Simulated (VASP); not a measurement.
# GaN (P6_3mc) in VASP: further runs

GaN is run at these levels: LDA, PBEsol; tasks: single point, relaxation of cell and atoms.

All numbers are computed with VASP 6.6.1; they aren't measurements. Logs are shortened: lines on timing, memory, paths and dates and some standing lists are left out, and cuts for length are marked.

## 1. The cell of the first run

The structure is hexagonal, space group P6_3mc (No. 186). The conventional cell has a = 3.152 Å, b = 3.152 Å, c = 5.138 Å, α = 90.00°, β = 90.00°, γ = 120.00°. Ga (site symmetry 3m) has 4 N at 1.93 Å within 2.6 Å. Within 2.6 Å of N (site symmetry 3m) lie 4 Ga at 1.93 Å.

## 2. Single point, LDA

The input, INCAR:

```
  PREC = Accurate
  ENCUT = 520
  EDIFF = 1E-7
  ISMEAR = 0
  SIGMA = 0.02
  LREAL = False
  LASPH = True
  NELM = 100
  ALGO = Normal
  ISIF = 2
  LWAVE = False
  LCHARG = True
  GGA = CA
  LELF = True
  LVHAR = True
  NBANDS = 26
```

The input, KPOINTS:

```
regular mesh
0
Gamma
  12 12 6
```

The input, POSCAR:

```
GaN
1.0
    3.1517989637      0.0000000000      0.0000000000
   -1.5758994818      2.7295379702      0.0000000000
    0.0000000000      0.0000000000      5.1384823971
Ga N
2 2
Direct
    0.6666666667      0.3333333333      0.4992976322
    0.3333333333      0.6666666667      0.9992976322
    0.6666666667      0.3333333333      0.8757023678
    0.3333333333      0.6666666667      0.3757023678
```

Potentials or basis: VASP PAW LDA potentials, release 64 (Ga_d, N).

Launch:

```console
$ cat potpaw_LDA.64/Ga_d/POTCAR potpaw_LDA.64/N/POTCAR > POTCAR
$ mpirun -np 1 vasp_std > vasp.out
```

OUTCAR:

```text
PREC = Accurate
   ENCUT = 520
   EDIFF = 1E-7
   ISMEAR = 0
   LREAL = False
   LASPH = True
   NELM = 100
   ISIF = 2
   GGA = CA

 ion  position               nearest neighbor table
   1  0.667  0.333  0.499-   4 1.93   4 1.93   4 1.93   3 1.93
   2  0.333  0.667  0.999-   3 1.93   3 1.93   3 1.93   4 1.93
   3  0.667  0.333  0.876-   2 1.93   2 1.93   2 1.93   1 1.93
   4  0.333  0.667  0.376-   1 1.93   1 1.93   1 1.93   2 1.93

  LATTYP: Found a hexagonal cell.
 ALAT       =     3.1517989637
 C/A-ratio  =     1.6303331704

  Lattice vectors:

 A1 = (   3.1517989637,   0.0000000000,   0.0000000000)
 A2 = (  -1.5758994818,   2.7295379702,   0.0000000000)
 A3 = (   0.0000000000,   0.0000000000,   5.1384823971)

Analysis of symmetry for initial positions (statically):
=====================================================================
 Subroutine PRICEL returns:
 Original cell was already a primitive cell.

 Routine SETGRP: Setting up the symmetry group for a
 hexagonal supercell.

 Subroutine GETGRP returns: Found 12 space group operations
 (whereof  6 operations were pure point group operations)
 out of a pool of 24 trial point group operations.

The static configuration has the point symmetry C_3v.
 The point group associated with its full space group is C_6v.

Analysis of symmetry for dynamics (positions and initial velocities):
=====================================================================
 Subroutine PRICEL returns:
 Original cell was already a primitive cell.

 Routine SETGRP: Setting up the symmetry group for a
 hexagonal supercell.

 Subroutine GETGRP returns: Found 12 space group operations
 (whereof  6 operations were pure point group operations)
 out of a pool of 24 trial point group operations.

The dynamic configuration has the point symmetry C_3v.
 The point group associated with its full space group is C_6v.

 Subroutine INISYM returns: Found 12 space group operations
 (whereof  6 operations are pure point group operations),
 and found     1 'primitive' translations

----------------------------------------------------------------------------------------

                                     Primitive cell

  volume of cell :      44.2061
[... 83 lines left out ...]
 SYSTEM =  unknown system
   PREC   = accura    normal or accurate (medium, high low for compatibility)
   ISTART =      0    job   : 0-new  1-cont  2-samecut
   ICHARG =      2    charge: 1-file 2-atom 10-const
   ISPIN  =      1    spin polarized calculation?
   LNONCOLLINEAR =      F non collinear calculations
   LSORBIT =      F    spin-orbit coupling
   LASPH  =      T    aspherical Exc in radial PAW
   ENCUT  =  520.0 eV  38.22 Ry    6.18 a.u.   5.86  5.86  9.55*2*pi/ulx,y,z
   NELM   =    100;   NELMIN=  2; NELMDL= -5     # of ELM steps
   EDIFF  = 0.1E-06   stopping-criterion for ELM
   LREAL  =      F    real-space projection
   EDIFFG = 0.1E-05   stopping-criterion for IOM
   NSW    =      0    number of steps for IOM
   IBRION =     -1    ionic relax: 0-MD 1-quasi-New 2-CG
   NFREE  =      0    steps in history (QN), initial steepest desc. (CG)
   ISIF   =      2    stress and relaxation
   ISYM   =      2    0-nonsym 1-usesym 2-fastsym
   POTIM  = 0.5000    time-step for ionic-motion
   TEBEG  =    0.0;   TEEND  =   0.0 temperature during run
   PSTRESS=    0.0 pullay stress
   NELECT =      36.0000    total number of electrons
   NUPDOWN=      -1.0000    fix difference up-down
   EMIN   =  10.00;   EMAX   =-10.00  energy-range for DOS
   EFERMI =   0.00;   METHOD = LEGACY
   ISMEAR =     0;   SIGMA  =   0.02  broadening in eV -4-tet -1-fermi 0-gaus
   EFERMI_NEDOS =   21; number of points for ismear=-14 and -15
   IALGO  =     38    algorithm
   IMIX   =      4    mixing-type and parameters
     AMIX     =   0.40;   BMIX     =  1.00
     AMIX_MAG =   1.60;   BMIX_MAG =  1.00
  volume/ion in A,a.u.               =      11.05        74.58
  Fermi-wavevector in a.u.,A,eV,Ry     =   1.528791  2.888996 31.799569  2.337202
  Thomas-Fermi vector in A             =   2.636501
   LORBIT       =      0    0 simple, 1 ext, 2 COOP (PROOUT), +10 PAW based schemes
   GGA     = CA    functional components
   LHFCALC =     F    Hartree Fock is set to
   AEXX    =    0.0000 exact exchange contribution
   IVDW    =     0    specifies the selected vdW correction
   LEPSILON=     F    determine dielectric tensor
   LRPA    =     F    only Hartree local field effects (RPA)
 non-spin polarized calculation
 Gauss-broadening in eV      SIGMA  =   0.02
  energy-cutoff  :      520.00
  volume of cell :       44.21
 maximum number of plane-waves:      1204
 NGX is ok and might be reduce to    24
   NGX = 11   NGY = 11   NGZ = 19

 number of electron      36.0000031 magnetization

 Free energy of the ion-electron system (eV)
  ---------------------------------------------------
  ext. energy  EPLUGINS =         0.00000000
  ---------------------------------------------------
  free energy    TOTEN  =       -27.90986863 eV

  energy without entropy =      -27.90986863  energy(sigma->0) =      -27.90986863

 E-fermi :   5.5208     XC(G=0): -12.2986

 val. band max:        5.4408196976   @ k =   0.0000   0.0000   0.0000
 cond. band min:       7.5860160602   @ k =   0.0000   0.0000   0.0000
 fundamental gap:      2.1451963626
 Fermi energy:         5.5208360498

 k-point     1 :       0.0000    0.0000    0.0000
  band No.  band energies     occupation
      1     -10.7019      2.00000
      2      -9.7205      2.00000
      3      -8.1465      2.00000
      4      -8.1291      2.00000
      5      -8.1291      2.00000
      6      -8.0621      2.00000
[... 685 lines left out ...]
     25      16.8043      0.00000
     26      18.6840      0.00000

 [... further k-points ...]
[... 5 lines left out ...]
  --------------------------------------------------------------------------------------
  -------------------------------------------------------------------------------------
  Total        0.3095493      0.3095493      0.3045531      0.0000000      0.0000000      0.0000000
  in kB       11.2190969     11.2190969     11.0380186      0.0000000      0.0000000      0.0000000
  external PRESSURE =      11.1587375 kB  Pullay stress =       0.0000000 kB

 VOLUME and BASIS-vectors are now :
 -----------------------------------------------------------------------------
  energy-cutoff  :      520.00
  volume of cell :       44.21
      direct lattice vectors                 reciprocal lattice vectors
     3.151798964  0.000000000  0.000000000     0.317279119  0.183181185  0.000000000
    -1.575899482  2.729537970  0.000000000     0.000000000  0.366362370  0.000000000
     0.000000000  0.000000000  5.138482397     0.000000000  0.000000000  0.194609988

 POSITION                                       TOTAL-FORCE (eV/Angst)
 -----------------------------------------------------------------------------------
      1.57590      0.90985      2.56563         0.000000     -0.000000      0.001609
     -0.00000      1.81969      5.13487        -0.000000      0.000000      0.001609
      1.57590      0.90985      4.49978         0.000000      0.000000     -0.001609
     -0.00000      1.81969      1.93054         0.000000     -0.000000     -0.001609
 -----------------------------------------------------------------------------------
    total drift:                               -0.000001     -0.000001      0.000792

  FREE ENERGIE OF THE ION-ELECTRON SYSTEM (eV)
  ---------------------------------------------------
  free  energy   TOTEN  =       -27.9098686333 eV

  energy  without entropy=      -27.9098686333  energy(sigma->0) =      -27.90986863
```

stdout:

```text
POSCAR found type information on POSCAR GaN
 POSCAR found :  2 types and       4 ions
 scaLAPACK will be used
 LDA part: xc-table for (Slater(with rela. corr.)+CA(PZ))
 , standard interpolation
 POSCAR, INCAR and KPOINTS ok, starting setup
 FFT: planning ... GRIDC
 FFT: planning ... GRID_SOFT
 FFT: planning ... GRID
 WAVECAR not read
 entering main loop
```

Wall time 52 s (1 thread of Intel Xeon Platinum 8488C (Sapphire Rapids), shared host); peak memory 0.19 GiB.

What came out:

- Free energy: -27.9099 eV
- Pressure: 1.1 GPa
- Band gap on the k mesh: 2.15 eV, direct

## 3. Relaxation of cell and atoms, LDA

This run uses another cell than the first one, of 11.43 Å³/atom, 1.034 times its volume.

The input, INCAR:

```
  PREC = Accurate
  ENCUT = 600
  EDIFF = 1E-7
  ISMEAR = 0
  SIGMA = 0.02
  LREAL = False
  LASPH = True
  NELM = 60
  ALGO = Normal
  ISIF = 3
  LWAVE = False
  LCHARG = False
  GGA = CA
  IBRION = 2
  NSW = 100
  EDIFFG = -0.005
```

KPOINTS is that of step 2.

The input, POSCAR:

```
GaN
1.0
    3.1889304000      0.0000000000      0.0000000000
   -1.5944652000      2.7616947400      0.0000000000
    0.0000000000      0.0000000000      5.1923572500
Ga N
2 2
Direct
    0.6666666700      0.3333333300      0.4990837100
    0.3333333300      0.6666666700      0.9990837100
    0.6666666700      0.3333333300      0.8759162900
    0.3333333300      0.6666666700      0.3759162900
```

Potentials or basis: VASP PAW LDA potentials, release 64 (Ga_d, N).

Launch:

```console
$ cat potpaw_LDA.64/Ga_d/POTCAR potpaw_LDA.64/N/POTCAR > POTCAR
$ mpirun -np 1 vasp_std > vasp.out
```

Run time: 13 min. Hardware: 1 thread of AMD EPYC 7R13, shared host; peak memory 0.19 GiB.

It converged, with:

| Property | Result |
| --- | --- |
| Free energy | -27.9130 eV |
| Relaxed volume | 11.11 Å³/atom |
| Relaxed cell | a = 3.157 Å, b = 3.157 Å, c = 5.146 Å, α = 90.00°, β = 90.00°, γ = 120.00° |
| Space group after relaxing (to 0.05 Å) | P6_3mc (No. 186) |
| Energy gained by relaxing | 5.8 meV/atom |
| Ionic steps | 8 |
| Pressure after relaxing | 0.0 GPa |
| Band gap on the k mesh | 2.11 eV, direct |

The path:
```
step  energy change (eV)  largest force (eV/Å)  pressure (GPa)  volume (Å³)
   1              0.0000                0.0078           -5.50        45.73
   2             -0.0001                0.0224            6.03        43.18
   3             -0.0230                0.0142           -0.04        44.43
   4             -0.0230                0.0144            0.08        44.40
   5             -0.0230                0.0018           -0.14        44.44
   6             -0.0230                0.0040           -0.03        44.43
   7             -0.0230                0.0031           -0.06        44.43
   8             -0.0230                0.0002            0.01        44.42
```

Final structure:
```
Ga N
1.0
     3.15698    0.00000    0.00000
    -1.57849    2.73402    0.00000
     0.00000    0.00000    5.14648
Ga N
2 2
Direct
  0.66667 0.33333 0.49929
  0.33333 0.66667 0.99929
  0.66667 0.33333 0.87571
  0.33333 0.66667 0.37571
```

Levels at points of the mesh, in eV from the valence-band top:
| k point | band 14 | band 15 | band 16 | band 17 | band 18 | band 19 | band 20 | band 21 | band 22 |
| --- | --- | --- | --- | --- | --- | --- | --- | --- | --- |
| (0.00, 0.00, 0.00) | -1.08 | -1.08 | -0.05 | 0.00 | 0.00 | 2.11 | 4.35 | 9.19 | 9.87 |
| (0.50, 0.00, 0.00) | -5.44 | -4.38 | -2.87 | -2.33 | -1.04 | 4.99 | 5.64 | 5.98 | 8.68 |
| (0.00, 0.00, 0.50) | -3.91 | -0.55 | -0.55 | -0.55 | -0.55 | 4.37 | 4.37 | 8.44 | 8.44 |
| (0.50, 0.00, 0.50) | -6.83 | -2.03 | -2.03 | -1.98 | -1.98 | 4.37 | 4.37 | 7.78 | 7.78 |

LDA gaps usually lie below the measured ones, often by a third to a half.

## 4. Single point, LDA

The input, INCAR:

```
ALGO = Normal
EDIFF = 1E-7
ENCUT = 520
GGA = CA
ISIF = 2
ISMEAR = 0
LASPH = T
LCHARG = F
LREAL = Auto
LUSENCCL = F
LWAVE = F
NBANDS = 186
NELM = 80
PREC = Accurate
SIGMA = 0.01
```

The input, KPOINTS:

```
Automatic mesh
0
Gamma
  2 2 2
  0.5 0.5 0.5
```

The input, POSCAR:

```
GaN
1.0
    4.7276984455     -2.7295379702      5.1384823971
    0.0000000000      5.4590759403      5.1384823971
   -4.7276984455     -2.7295379702      5.1384823971
Ga N
18 18
Direct
    0.6108769885      0.2775436552      0.6108769885
    0.2775436552      0.6108769885      0.6108769885
    0.9442103219      0.2775436552      0.2775436552
    0.2775436552      0.2775436552      0.9442103219
    0.6108769885      0.6108769885      0.2775436552
    0.9442103219      0.9442103219      0.6108769885
    0.2775436552      0.9442103219      0.2775436552
    0.9442103219      0.6108769885      0.9442103219
    0.6108769885      0.9442103219      0.9442103219
    0.5553214330      0.5553214330      0.8886547663
    0.2219880996      0.8886547663      0.8886547663
    0.8886547663      0.5553214330      0.5553214330
    0.2219880996      0.5553214330      0.2219880996
    0.5553214330      0.8886547663      0.5553214330
    0.8886547663      0.2219880996      0.8886547663
    0.2219880996      0.2219880996      0.5553214330
    0.8886547663      0.8886547663      0.2219880996
    0.5553214330      0.2219880996      0.2219880996
    0.7363452337      0.4030119004      0.7363452337
    0.4030119004      0.7363452337      0.7363452337
    0.0696785670      0.4030119004      0.4030119004
    0.4030119004      0.4030119004      0.0696785670
    0.7363452337      0.7363452337      0.4030119004
    0.0696785670      0.0696785670      0.7363452337
    0.4030119004      0.0696785670      0.4030119004
    0.0696785670      0.7363452337      0.0696785670
    0.7363452337      0.0696785670      0.0696785670
    0.3474563448      0.3474563448      0.6807896781
    0.0141230115      0.6807896781      0.6807896781
    0.6807896781      0.3474563448      0.3474563448
    0.0141230115      0.3474563448      0.0141230115
    0.3474563448      0.6807896781      0.3474563448
    0.6807896781      0.0141230115      0.6807896781
    0.0141230115      0.0141230115      0.3474563448
    0.6807896781      0.6807896781      0.0141230115
    0.3474563448      0.0141230115      0.0141230115
```

Potentials or basis: VASP PAW LDA potentials, release 64 (Ga_d, N).

Launch:

```console
$ cat potpaw_LDA.64/Ga_d/POTCAR potpaw_LDA.64/N/POTCAR > POTCAR
$ mpirun -np 1 vasp_std > vasp.out
```

OUTCAR:

```text
EDIFF = 1E-7
   ENCUT = 520
   GGA = CA
   ISIF = 2
   ISMEAR = 0
   LASPH = T
   LREAL = Auto
   NELM = 80
   PREC = Accurate

 ion  position               nearest neighbor table
   1  0.611  0.278  0.611-  33 1.93  30 1.93  28 1.93  19 1.93
   2  0.278  0.611  0.611-  28 1.93  29 1.93  32 1.93  20 1.93
   3  0.944  0.278  0.278-  34 1.93  31 1.93  30 1.93  21 1.93
   4  0.278  0.278  0.944-  36 1.93  31 1.93  28 1.93  22 1.93
   5  0.611  0.611  0.278-  30 1.93  35 1.93  32 1.93  23 1.93
   6  0.944  0.944  0.611-  34 1.93  29 1.93  33 1.93  24 1.93
[... 28 lines left out ...]
  35  0.681  0.681  0.014-   5 1.93   9 1.93   8 1.93  10 1.93
  36  0.347  0.014  0.014-   4 1.93   9 1.93   7 1.93  11 1.93

  LATTYP: Found a trigonal (rhomboedric) cell.
 ALAT       =     7.4970335112
 COS(alpha) =     0.2046640264

  Lattice vectors:

 A1 = (   4.7276984455,  -2.7295379702,   5.1384823971)
 A2 = (   0.0000000000,   5.4590759403,   5.1384823971)
 A3 = (  -4.7276984455,  -2.7295379702,   5.1384823971)

Analysis of symmetry for initial positions (statically):
[... 360 lines left out ...]
 k-point     2 :      -0.2500    0.2500    0.2500
  band No.  band energies     occupation
      1     -10.4049      2.00000
      2     -10.0335      2.00000
      3      -9.9207      2.00000
      4      -9.9207      2.00000
      5      -9.8261      2.00000
      6      -9.7087      2.00000
[... 166 lines left out ...]
    173      11.0469      0.00000
    174      11.1124      0.00000
 [bands above 174 left out]

------------------------ aborting loop because EDIFF is reached ----------------------------------------

  FORCE on cell =-STRESS in cart. coord.  units (eV):
  Direction    XX          YY          ZZ          XY          YZ          ZX
  --------------------------------------------------------------------------------------
  -------------------------------------------------------------------------------------
  Total        2.8191847      2.8191847      2.6427978      0.0000000     -0.0000000      0.0000000
  in kB       11.3529592     11.3529592     10.6426427      0.0000000     -0.0000000      0.0000000
  external PRESSURE =      11.1161870 kB  Pullay stress =       0.0000000 kB

 VOLUME and BASIS-vectors are now :
 -----------------------------------------------------------------------------
  energy-cutoff  :      520.00
  volume of cell :      397.86
      direct lattice vectors                 reciprocal lattice vectors
     4.727698445 -2.729537970  5.138482397     0.105759706 -0.061060395  0.064869996
     0.000000000  5.459075940  5.138482397     0.000000000  0.122120790  0.064869996
    -4.727698445 -2.729537970  5.138482397    -0.105759706 -0.061060395  0.064869996

 POSITION                                       TOTAL-FORCE (eV/Angst)
 -----------------------------------------------------------------------------------
      0.00000     -1.81969      7.70411        -0.000000     -0.000000      0.002406
     -1.57590      0.90985      7.70411        -0.000000     -0.000000      0.002406
      3.15180     -1.81969      7.70411        -0.000000     -0.000000      0.002406
     -3.15180     -1.81969      7.70411        -0.000000     -0.000000      0.002406
      1.57590      0.90985      7.70411        -0.000000     -0.000000      0.002406
      1.57590      0.90985     12.84260        -0.000000     -0.000000      0.002406
[... 28 lines left out ...]
      3.15180      1.81969      7.06902        -0.000000      0.000000     -0.000732
      1.57590     -0.90985      1.93054        -0.000000      0.000000     -0.000732
 -----------------------------------------------------------------------------------
    total drift:                               -0.000000     -0.000000      0.024800

  FREE ENERGIE OF THE ION-ELECTRON SYSTEM (eV)
  ---------------------------------------------------
  free  energy   TOTEN  =      -251.1810520488 eV

  energy  without entropy=     -251.1810520488  energy(sigma->0) =     -251.18105205
```

It took 80 s on 1 × NVIDIA H100 80GB with 1 thread of Intel Xeon Platinum 8481C at 2.70GHz (Sapphire Rapids), shared host; peak memory 1.4 GiB.

Results:

```
Free energy            : -251.1811 eV
Pressure               : 1.1 GPa
Largest force          : 0.004 eV/Å
Band gap on the k mesh : 3.46 eV
```

Forces in eV/Å, atoms in the order of the input:
```
Ga   0.000  0.000  0.002
Ga   0.000  0.000  0.002
Ga   0.000  0.000  0.002
Ga   0.000  0.000  0.002
Ga   0.000  0.000  0.002
Ga   0.000  0.000  0.002
Ga   0.000  0.000  0.002
Ga   0.000  0.000  0.002
Ga   0.000  0.000  0.002
Ga   0.000  0.000  0.002
Ga   0.000  0.000  0.002
Ga   0.000  0.000  0.002
Ga   0.000  0.000  0.002
Ga   0.000  0.000  0.002
Ga   0.000  0.000  0.002
Ga   0.000  0.000  0.002
Ga   0.000  0.000  0.002
Ga   0.000  0.000  0.002
N    0.000  0.000 -0.004
N    0.000  0.000 -0.004
N    0.000  0.000 -0.004
N    0.000  0.000 -0.004
N    0.000  0.000 -0.004
N    0.000  0.000 -0.004
N    0.000  0.000 -0.004
N    0.000  0.000 -0.004
N    0.000  0.000 -0.004
N    0.000  0.000 -0.001
N    0.000  0.000 -0.001
N    0.000  0.000 -0.001
N    0.000  0.000 -0.001
N    0.000  0.000 -0.001
N    0.000  0.000 -0.001
N    0.000  0.000 -0.001
N    0.000  0.000 -0.001
N    0.000  0.000 -0.001
```

Levels at points of the mesh, in eV from the valence-band top:
```csv
k point,band 158,band 159,band 160,band 161,band 162,band 163,band 164,band 165,band 166,band 167
"(0.25, 0.25, 0.25)",-0.66,-0.66,-0.66,0.00,0.00,3.46,4.66,4.75,4.75,4.75
```

(Continued in part 2 of 2.)
